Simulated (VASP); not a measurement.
SnO2, 3 atoms in the cell. The cell holds a slab with vacuum, 3 atoms: a = 3.129 Å, b = 3.129 Å, c = 32.000 Å, α = 90.00°, β = 90.00°, γ = 120.00°. 

```yaml
Program: VASP 6.6.1
Task: single point
Functional: PBE
Dispersion: D3(BJ)
Potentials_or_basis: VASP PAW PBE potentials, release 64 (Sn_d, O)
Cutoff: 520 eV
k_mesh: 9 × 9 × 1
Occupations: gaussian, width 0.02 eV
Spin: no spin polarisation
Dipole_correction: yes
Further_INCAR_settings: ALGO = Normal; EDIFF = 1e-06; NBANDS = 20; NELMDL = -8
```

Potentials or basis: VASP PAW PBE potentials, release 64 (Sn_d, O).

Command:

```console
$ cat potpaw_PBE.64/Sn_d/POTCAR potpaw_PBE.64/O/POTCAR > POTCAR
$ mpirun -np 1 vasp_std > vasp.out
```

Hardware: 1 thread of Intel Xeon 8481C, with other jobs on the host.

**Question.** How long does it take, and how much memory?

**Answer.** Run time: 94 s on 1 thread of Intel Xeon 8481C, with other jobs on the host, peak memory 0.4 GiB. Counts: scf iterations 24, k points 12.
